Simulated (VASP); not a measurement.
Co: single point with PBE

The system is Co.

```
Co
1.0
     2.50279    0.00000    0.00000
    -1.25140    2.16748    0.00000
     0.00000    0.00000    4.06217
Co
2
Direct
  0.33333 0.66667 0.25000
  0.66667 0.33333 0.75000
```

```json
{
 "Program": "VASP 6.6.1",
 "Task": "single point",
 "Functional": "PBE",
 "Potentials or basis": "VASP PAW PBE potentials, release 64 (Co)",
 "Cutoff": "540 eV",
 "k mesh": "4 × 4 × 2",
 "Occupations": "gaussian, width 0.1 eV",
 "Spin": "non-collinear spin, typed start",
 "Starting moments": "[[1.776, 0.0, 0.295], [-1.776, 0.0, 0.295]] μB",
 "Dipole correction": "no",
 "Second try": "not_converged",
 "Further INCAR settings": "ALGO = All; EDIFF = 1e-06; NBANDS = 30"
}
```

```json
{
 "Pressure": "-2.2 GPa",
 "Band gap on the k mesh": "zero (bands 18 and 19 overlap by 2.16 eV)",
 "Net moment": "3.37 μB per cell",
 "Valence electrons inside the program's atomic spheres": "Co 8.25"
}
```

Stress tensor (GPa, compression positive):
```
-3.38  0.00  0.00
 0.00 -3.37  0.00
 0.00  0.00  0.28
```

Levels at points of the mesh, in eV from the Fermi level:
```tsv
k point	band 16	band 17	band 18	band 19	band 20	band 21
(0.00, 0.00, 0.00)	-0.79	-0.54	-0.54	-0.15	-0.14	-0.09
(0.50, 0.00, 0.00)	-0.57	-0.49	1.21	1.24	1.34	1.37
(0.00, 0.50, 0.00)	-0.57	-0.49	1.21	1.24	1.34	1.37
(0.50, 0.50, 0.00)	-0.57	-0.49	1.21	1.24	1.34	1.37
(0.00, 0.00, 0.50)	-1.10	-0.95	-0.95	-0.95	-0.95	0.76
(0.50, 0.00, 0.50)	0.01	0.34	0.34	1.31	1.31	1.55
(0.00, 0.50, 0.50)	0.01	0.34	0.34	1.31	1.31	1.55
(0.50, 0.50, 0.50)	0.01	0.34	0.34	1.31	1.31	1.55
```

Moments on the atoms (μB; x, y, z):
```
Co  0.00 0.00 1.70
Co  0.00 0.00 1.70
```

Wall time 2.5 min on 4 MPI ranks on AMD EPYC 7R43 64-Core Processor (Zen 3) (shared host), peak memory 0.17 GiB a rank.

Caveat: the k points lie up to 0.77 Å⁻¹ apart, too coarse for converged energies and pressures of a metal.
